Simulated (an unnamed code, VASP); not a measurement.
**Two plane-wave programs on C**

```
CELL_PARAMETERS angstrom
2.45881 0.00000 0.00000
-1.22941 2.12940 0.00000
0.00000 0.00000 8.52288
ATOMIC_POSITIONS crystal
C 0.33333 0.66667 0.00000
C 0.66667 0.33333 0.00000
```

Alike in both runs: task relaxation of cell and atoms; functional PBEsol; k mesh 18 × 18 × 6; occupations fermi-dirac, width 0.15 eV; no spin polarisation.

|  | VASP | unnamed code |
| --- | --- | --- |
| version | VASP 6.6.1 | unnamed code |
| potentials or method | VASP PAW PBE potentials, release 64 (C), cutoff 600 eV | scalar-relativistic, plane waves, PAW |
| valence electrons in the cell | 8 | 8 |

The unnamed code gave:

| Quantity | Value |
| --- | --- |
| gap on the k mesh at the Fermi level, each at its own relaxed structure (eV) | none |
| relaxed volume (Å³/atom) | 22.31 |
| relaxed cell length with the largest relative difference (Å) | 8.523 |

Q: What did VASP give for the same quantities?

A: gap on the k mesh at the Fermi level, each at its own relaxed structure (eV): none; relaxed volume (Å³/atom): 10.57; relaxed cell length with the largest relative difference (Å): 4.035.

VASP's potentials were made for PBE, not for PBEsol. A gap of «none» marks a metal or a gap that the smearing closes. One of these differences is far larger than is usual between the two programs; its cause wasn't traced.

Noted on VASP's run: the volume moved by over 15 %.

Cost of the runs:

|  | VASP | unnamed code |
| --- | --- | --- |
| wall time | not given | 8.9 s |
| run on | 1 core | 1 thread |
| processor | Intel Xeon 6975P-C (Granite Rapids) | Intel Xeon Platinum 8259CL (Skylake/Cascade Lake) |
| launch command | `mpirun -np 1 vasp_std > vasp.out` | `dft run input.yaml --threads 1 --pin off --max-ram 3072MiB --backend cpu --events-out ev --progress --plain --runs-dir out` |

Each run was timed once on a host shared with other jobs, which can slow it. The unnamed code's time covers its whole relaxation, of 2 steps. The unnamed code was a development build.
